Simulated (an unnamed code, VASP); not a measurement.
# One calculation of Zn2SnN2, two programs

```
Zn Sn N
1.0
     3.26213    0.00000    0.00000
    -1.63107    2.82509    0.00000
     0.00000    0.00000    7.96241
Zn Sn N
2 1 2
Direct
  0.66667 0.33333 0.29234
  0.66667 0.33333 0.70766
  0.00000 0.00000 0.00000
  0.33333 0.66667 0.58201
  0.33333 0.66667 0.41799
```

Alike in both runs: functional PBE; k mesh 12 × 12 × 6; occupations gaussian, width 0.1 eV; no spin polarisation.

The unnamed code relaxed the structure, and its values are those at the end. VASP's run is a single point on that final structure, the one shown.

```csv
,VASP,unnamed code
version,VASP 6.6.1,unnamed code
potentials or method,"VASP PAW PBE potentials, release 64 (Zn, Sn_d, N), cutoff 520 eV","scalar-relativistic, plane waves, PAW"
valence electrons in the cell,48,48
```

```tsv
	VASP	unnamed code	unnamed code less VASP
gap on the k mesh at the Fermi level (eV)	none	none	-
pressure (GPa)	0.3	0.0	-0.27
rms of the force components (eV/Å)	0.030	0.000	-0.0298
```

A gap of «none» marks a metal or a gap that the smearing closes.

Cost of the runs:

|  | unnamed code | VASP |
| --- | --- | --- |
| wall time | 125 s | not given |
| run on | 1 thread | 1 core |
| processor | Intel Xeon Platinum 8259CL (Skylake/Cascade Lake) | AMD EPYC 7R13 (Zen 3) |
| launch command | `dft run input.yaml --threads 1 --pin off --max-ram 2560MiB --backend cpu --events-out ev --progress --plain --runs-dir out` | `mpirun -np 1 vasp_std > vasp.out` |

Each run was timed once on a host shared with other jobs, which can slow it. The unnamed code's time covers its whole relaxation, of 8 steps. The unnamed code was a development build.
